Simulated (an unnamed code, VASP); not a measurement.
TiC in VASP and in the unnamed code

POSCAR

```
TiC
1.0
    0.0000000000      2.1640000000      2.1640000000
    2.1640000000      0.0000000000      2.1640000000
    2.1640000000      2.1640000000      0.0000000000
Ti C
1 1
Direct
    0.0000000000      0.0000000000      0.0000000000
    0.5144408503      0.4855591497      0.5144408503
```

Contents of INCAR.step1:

```
PREC = Accurate
ENCUT = 520
ISMEAR = 0
SIGMA = 0.15
LREAL = False
LASPH = True
NELM = 60
NBANDS = 15
GGA = PE
ALGO = Normal
EDIFF = 1E-4
LWAVE = True
LCHARG = False
```

Contents of INCAR.step2:

```
PREC = Accurate
ENCUT = 520
EDIFF = 1E-6
ISMEAR = 0
SIGMA = 0.15
LREAL = False
LASPH = True
NELM = 60
ALGO = Normal
ISIF = 2
LWAVE = False
LCHARG = False
METAGGA = R2SCAN
LMIXTAU = True
NBANDS = 15
ISTART = 1
```

File KPOINTS:

```
regular mesh
0
Gamma
  18 18 18
```

Input for the unnamed code:

```yaml
crystal:
  lattice:
    - [0.0, 2.164, 2.164]
    - [2.164, 0.0, 2.164]
    - [2.164, 2.164, 0.0]
  atoms:
    - { symbol: Ti, position: [0.0, 0.0, 0.0] }
    - { symbol: C, position: [0.5144408503, 0.4855591497, 0.5144408503] }
basis:
  ecutwfc: 500
kpoints:
  mp_grid: { grid: [18, 18, 18] }
hamiltonian:
  xc: r2scan
scf:
  occupations: { method: gaussian, width: 0.15 }
output:
  forces: true
  stress: true
  eigenvalues: true
```

Change from the starting cell: all C atoms moved +0.062 Å, as atom 2 along Cartesian [0 1 0].

Alike in both runs: task single point; functional r2SCAN; k mesh 18 × 18 × 18; occupations gaussian, width 0.15 eV; no spin polarisation.

|  | VASP | unnamed code |
| --- | --- | --- |
| version | VASP 6.6.1 | unnamed code |
| potentials or method | VASP PAW PBE potentials, release 64 (Ti_sv, C) | scalar-relativistic, plane waves, PAW |
| plane-wave cutoff (eV) | 520 | 500 |
| valence electrons in the cell | 16 | 16 |

|  | VASP | unnamed code | unnamed code less VASP |
| --- | --- | --- | --- |
| gap on the k mesh at the Fermi level (eV) | none | none | - |
| pressure (GPa) | 1.4 | 0.4 | -0.95 |
| traceless stress, the component that is largest in VASP (GPa) | 0.74 | 0.72 | -0.023 |
| rms of the force components (eV/Å) | 0.334 | 0.327 | -0.0074 |

VASP's potentials were made for PBE, not for r2SCAN. Atom by atom the forces differ by 0.007 eV/Å (rms over components). A gap of «none» marks a metal or a gap that the smearing closes.

Time and hardware:

- unnamed code: 23 s of wall time on 1 thread of an AMD EPYC 7R43 (Zen 3), started by `dft run input.yaml --threads 1 --pin off --max-ram 2560MiB --backend cpu --events-out ev --progress --plain --runs-dir out`.

Each time is that of a single run on a shared host, so it is rough. A run may also have computed things that aren't shown. The unnamed code was a development build. These times show the scale of the cost.
